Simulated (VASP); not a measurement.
# InAs (F-43m) in VASP: single point with PBEsol

Aim: the single point of InAs with PBEsol.

Everything below comes from runs of VASP 6.6.1. Logs are shortened: lines on timing, memory, paths and dates and some standing lists are left out, and cuts for length are marked.

## Step 1: The cell of the first run

The structure is cubic, space group F-43m (No. 216). The conventional cell has a = 6.087 Å, b = 6.087 Å, c = 6.087 Å, α = 90.00°, β = 90.00°, γ = 90.00°. In (site symmetry -43m) has 4 As at 2.64 Å within 3.5 Å. As (site symmetry -43m) has 4 In at 2.64 Å within 3.5 Å.

## Step 2: Single point, PBEsol

Contents of INCAR:

```
PREC = Accurate ; ENCUT = 500
EDIFF = 1E-6 ; ISMEAR = 0
SIGMA = 0.1 ; LREAL = F
LASPH = T ; NELM = 120
ALGO = Normal ; ISIF = 2
LWAVE = F ; LCHARG = F
GGA = PS ; NBANDS = 16
GGA_COMPAT = F
```

Contents of KPOINTS:

```
Automatic mesh
0
Gamma
  12 12 12
```

Contents of POSCAR:

```
InAs
1.0
    0.0000000000      3.0437484611      3.0437484611
    3.0437484611      0.0000000000      3.0437484611
    3.0437484611      3.0437484611      0.0000000000
In As
1 1
Direct
    0.0000000000      0.0000000000      0.0000000000
    0.2500000000      0.2500000000      0.2500000000
```

Potentials or basis: VASP PAW PBE potentials, release 64 (In_d, As).

Launch:

```bash
$ cat potpaw_PBE.64/In_d/POTCAR potpaw_PBE.64/As/POTCAR > POTCAR
$ mpirun -np 1 vasp_std > vasp.out
```

OUTCAR:

```text
PREC = Accurate
   ENCUT = 500
   EDIFF = 1E-6
   ISMEAR = 0
   LREAL = F
   LASPH = T
   NELM = 120
   ISIF = 2
   GGA = PS

 ion  position               nearest neighbor table
   1  0.000  0.000  0.000-   2 2.64   2 2.64   2 2.64   2 2.64
   2  0.250  0.250  0.250-   1 2.64   1 2.64   1 2.64   1 2.64

  LATTYP: Found a face centered cubic cell.
 ALAT       =     6.0874969222

  Lattice vectors:

 A1 = (   0.0000000000,   3.0437484611,   3.0437484611)
 A2 = (   3.0437484611,   0.0000000000,   3.0437484611)
 A3 = (   3.0437484611,   3.0437484611,   0.0000000000)

Analysis of symmetry for initial positions (statically):
=====================================================================
 Subroutine PRICEL returns:
 Original cell was already a primitive cell.

 Routine SETGRP: Setting up the symmetry group for a
 face centered cubic supercell.

 Subroutine GETGRP returns: Found 24 space group operations
 (whereof 24 operations were pure point group operations)
 out of a pool of 48 trial point group operations.

The static configuration has the point symmetry T_d .

Analysis of symmetry for dynamics (positions and initial velocities):
=====================================================================
 Subroutine PRICEL returns:
 Original cell was already a primitive cell.

 Routine SETGRP: Setting up the symmetry group for a
 face centered cubic supercell.

 Subroutine GETGRP returns: Found 24 space group operations
 (whereof 24 operations were pure point group operations)
 out of a pool of 48 trial point group operations.

The dynamic configuration has the point symmetry T_d .

 Subroutine INISYM returns: Found 24 space group operations
 (whereof 24 operations are pure point group operations),
 and found     1 'primitive' translations

----------------------------------------------------------------------------------------

                                     Primitive cell

  volume of cell :      56.3970

  direct lattice vectors                    reciprocal lattice vectors
     0.000000000  3.043748461  3.043748461    -0.164271130  0.164271130  0.164271130
     3.043748461  0.000000000  3.043748461     0.164271130 -0.164271130  0.164271130
     3.043748461  3.043748461  0.000000000     0.164271130  0.164271130 -0.164271130

  length of vectors
     4.304510354  4.304510354  4.304510354     0.284525944  0.284525944  0.284525944

  position of ions in fractional coordinates (direct lattice)
     0.000000000  0.000000000  0.000000000
     0.250000000  0.250000000  0.250000000

  ion indices of the primitive-cell ions
   primitive index   ion index
                 1           1
                 2           2

----------------------------------------------------------------------------------------

 KPOINTS: Automatic mesh

Automatic generation of k-mesh.
 Grid dimensions read from file:
 generate k-points for:   12   12   12

 Generating k-lattice:

  Cartesian coordinates                     Fractional coordinates (reciprocal lattice)
    -0.013689261  0.013689261  0.013689261     0.083333333  0.000000000  0.000000000
     0.013689261 -0.013689261  0.013689261     0.000000000  0.083333333  0.000000000
     0.013689261  0.013689261 -0.013689261     0.000000000  0.000000000  0.083333333

  Length of vectors
     0.023710495  0.023710495  0.023710495

  Shift w.r.t. Gamma in fractional coordinates (k-lattice)
     0.000000000  0.000000000  0.000000000

 Subroutine IBZKPT returns following result:
 ===========================================

 Found     72 irreducible k-points:

 Following reciprocal coordinates:
            Coordinates               Weight
  0.000000  0.000000  0.000000      1.000000
  0.083333  0.000000  0.000000      8.000000
  0.166667  0.000000  0.000000      8.000000
  0.250000  0.000000  0.000000      8.000000
  0.333333  0.000000  0.000000      8.000000
  0.416667  0.000000  0.000000      8.000000
[... 16 lines left out ...]
  0.500000  0.166667  0.000000     24.000000
 -0.416667  0.166667  0.000000     24.000000
 [... further k-points ...]
   k-points           NKPTS =     72   k-points in BZ     NKDIM =     72   number of bands    NBANDS=     16
   number of dos      NEDOS =    301   number of ions     NIONS =      2
   total plane-waves  NPLWV =  32768
   dimension x,y,z NGX =    32 NGY =   32 NGZ =   32
   dimension x,y,z NGXF=    64 NGYF=   64 NGZF=   64
   ions per type =               1   1
   NGX,Y,Z   is equivalent  to a cutoff of  12.36, 12.36, 12.36 a.u.
   NGXF,Y,Z  is equivalent  to a cutoff of  24.72, 24.72, 24.72 a.u.
 SYSTEM =  unknown system
   PREC   = accura    normal or accurate (medium, high low for compatibility)
   ISTART =      0    job   : 0-new  1-cont  2-samecut
   ICHARG =      2    charge: 1-file 2-atom 10-const
   ISPIN  =      1    spin polarized calculation?
   LNONCOLLINEAR =      F non collinear calculations
   LSORBIT =      F    spin-orbit coupling
   LASPH  =      T    aspherical Exc in radial PAW
   ENCUT  =  500.0 eV  36.75 Ry    6.06 a.u.   7.85  7.85  7.85*2*pi/ulx,y,z
   NELM   =    120;   NELMIN=  2; NELMDL= -5     # of ELM steps
   EDIFF  = 0.1E-05   stopping-criterion for ELM
   LREAL  =      F    real-space projection
   EDIFFG = 0.1E-04   stopping-criterion for IOM
   NSW    =      0    number of steps for IOM
   IBRION =     -1    ionic relax: 0-MD 1-quasi-New 2-CG
   NFREE  =      0    steps in history (QN), initial steepest desc. (CG)
   ISIF   =      2    stress and relaxation
   ISYM   =      2    0-nonsym 1-usesym 2-fastsym
   POTIM  = 0.5000    time-step for ionic-motion
   TEBEG  =    0.0;   TEEND  =   0.0 temperature during run
   PSTRESS=    0.0 pullay stress
   NELECT =      18.0000    total number of electrons
   NUPDOWN=      -1.0000    fix difference up-down
   EMIN   =  10.00;   EMAX   =-10.00  energy-range for DOS
   EFERMI =   0.00;   METHOD = LEGACY
   ISMEAR =     0;   SIGMA  =   0.10  broadening in eV -4-tet -1-fermi 0-gaus
   EFERMI_NEDOS =   21; number of points for ismear=-14 and -15
   IALGO  =     38    algorithm
   IMIX   =      4    mixing-type and parameters
     AMIX     =   0.40;   BMIX     =  1.00
     AMIX_MAG =   1.60;   BMIX_MAG =  1.00
  volume/ion in A,a.u.               =      28.20       190.29
  Fermi-wavevector in a.u.,A,eV,Ry     =   1.118786  2.114198 17.030160  1.251681
  Thomas-Fermi vector in A             =   2.255420
   LORBIT       =      0    0 simple, 1 ext, 2 COOP (PROOUT), +10 PAW based schemes
   GGA     = PS    functional components
   LHFCALC =     F    Hartree Fock is set to
   AEXX    =    0.0000 exact exchange contribution
   IVDW    =     0    specifies the selected vdW correction
   LEPSILON=     F    determine dielectric tensor
   LRPA    =     F    only Hartree local field effects (RPA)
 non-spin polarized calculation
 Gauss-broadening in eV      SIGMA  =   0.10
  energy-cutoff  :      500.00
  volume of cell :       56.40
 maximum number of plane-waves:      1459
   NGX = 15   NGY = 15   NGZ = 15

 number of electron      17.9999992 magnetization

 Free energy of the ion-electron system (eV)
  ---------------------------------------------------
  ext. energy  EPLUGINS =         0.00000000
  ---------------------------------------------------
  free energy    TOTEN  =        -8.49065489 eV

  energy without entropy =       -8.49050194  energy(sigma->0) =       -8.49057841

 E-fermi :   4.2324     XC(G=0):  -9.1974

 val. band max:        4.1719415926   @ k =   0.0000   0.0000   0.0000
 cond. band min:       4.8863382854   @ k =   0.0833   0.0000   0.0000
 fundamental gap:      0.7143966928
 Fermi energy:         4.2323910890

 k-point     1 :       0.0000    0.0000    0.0000
  band No.  band energies     occupation
      1     -10.1195      2.00000
      2     -10.1195      2.00000
      3     -10.1195      2.00000
      4      -9.9997      2.00000
      5      -9.9997      2.00000
      6      -7.5901      2.00000
[... 8 lines left out ...]
     15      13.7860      0.00000
     16      13.7860      0.00000

 k-point     2 :       0.0833    0.0000    0.0000
  band No.  band energies     occupation
      1     -10.1283      2.00000
      2     -10.1169      2.00000
      3     -10.1169      2.00000
      4      -9.9997      2.00000
      5      -9.9997      2.00000
      6      -7.5195      2.00000
[... 8 lines left out ...]
     15      13.1904      0.00000
     16      13.1904      0.00000

 k-point     3 :       0.1667    0.0000    0.0000
  band No.  band energies     occupation
      1     -10.1516      2.00000
      2     -10.1102      2.00000
      3     -10.1102      2.00000
      4      -9.9996      2.00000
      5      -9.9996      2.00000
      6      -7.3154      2.00000
[... 8 lines left out ...]
     15      12.6844      0.00000
     16      12.6844      0.00000

 k-point     4 :       0.2500    0.0000    0.0000
  band No.  band energies     occupation
      1     -10.1818      2.00000
      2     -10.1019      2.00000
      3     -10.1019      2.00000
      4      -9.9985      2.00000
      5      -9.9985      2.00000
      6      -7.0032      2.00000
[... 8 lines left out ...]
     15      12.6447      0.00000
     16      12.6447      0.00000
[... 324 lines left out ...]
 k-point    22 :       0.4167    0.1667    0.0000
  band No.  band energies     occupation
      1     -10.2361      2.00000
      2     -10.0841      2.00000
      3     -10.0783      2.00000
      4     -10.0084      2.00000
      5      -9.9886      2.00000
      6      -6.3240      2.00000
[... 8 lines left out ...]
     15      14.1114      0.00000
     16      14.8405      0.00000

 k-point    23 :       0.5000    0.1667    0.0000
  band No.  band energies     occupation
      1     -10.2463      2.00000
      2     -10.0831      2.00000
      3     -10.0766      2.00000
      4     -10.0037      2.00000
      5      -9.9899      2.00000
      6      -6.0623      2.00000
[... 8 lines left out ...]
     15      14.3966      0.00000
     16      14.9086      0.00000

 k-point    24 :      -0.4167    0.1667    0.0000
  band No.  band energies     occupation
      1     -10.2461      2.00000
      2     -10.0835      2.00000
      3     -10.0780      2.00000
      4      -9.9990      2.00000
      5      -9.9938      2.00000
      6      -6.0214      2.00000
[... 8 lines left out ...]
     15      13.7508      0.00000
     16      14.1274      0.00000

 [... further k-points ...]

------------------------ aborting loop because EDIFF is reached ----------------------------------------

  FORCE on cell =-STRESS in cart. coord.  units (eV):
  Direction    XX          YY          ZZ          XY          YZ          ZX
  --------------------------------------------------------------------------------------
  -------------------------------------------------------------------------------------
  Total        0.0261196      0.0261196      0.0261196      0.0000000     -0.0000000      0.0000000
  in kB        0.7420302      0.7420302      0.7420302      0.0000000     -0.0000000      0.0000000
  external PRESSURE =       0.7420302 kB  Pullay stress =       0.0000000 kB

 VOLUME and BASIS-vectors are now :
 -----------------------------------------------------------------------------
  energy-cutoff  :      500.00
  volume of cell :       56.40
      direct lattice vectors                 reciprocal lattice vectors
     0.000000000  3.043748461  3.043748461    -0.164271130  0.164271130  0.164271130
     3.043748461  0.000000000  3.043748461     0.164271130 -0.164271130  0.164271130
     3.043748461  3.043748461  0.000000000     0.164271130  0.164271130 -0.164271130

 POSITION                                       TOTAL-FORCE (eV/Angst)
 -----------------------------------------------------------------------------------
      0.00000      0.00000      0.00000         0.000000     -0.000000     -0.000000
      1.52187      1.52187      1.52187        -0.000000      0.000000      0.000000
 -----------------------------------------------------------------------------------
    total drift:                               -0.000000     -0.000000     -0.000000

  FREE ENERGIE OF THE ION-ELECTRON SYSTEM (eV)
  ---------------------------------------------------
  free  energy   TOTEN  =        -8.4906548909 eV

  energy  without entropy=       -8.4905019379  energy(sigma->0) =       -8.49057841
```

Wall time 34 s (1 thread of Intel Xeon 8481C, shared host); peak memory 0.22 GiB.

Results:

```yaml
Free_energy: -8.4907 eV
Pressure: 0.1 GPa
Band_gap_on_the_k_mesh: zero (filled and empty bands touch)
```

Caveat: semilocal functionals underestimate gaps, and a narrow one can read as zero; the PAW data sets were made with another functional, which shifts forces and pressure a little; spin-orbit coupling is left out, which moves the levels of the heavy elements.

The gap in the log of VASP goes by the Fermi energy; the results here count the filled bands.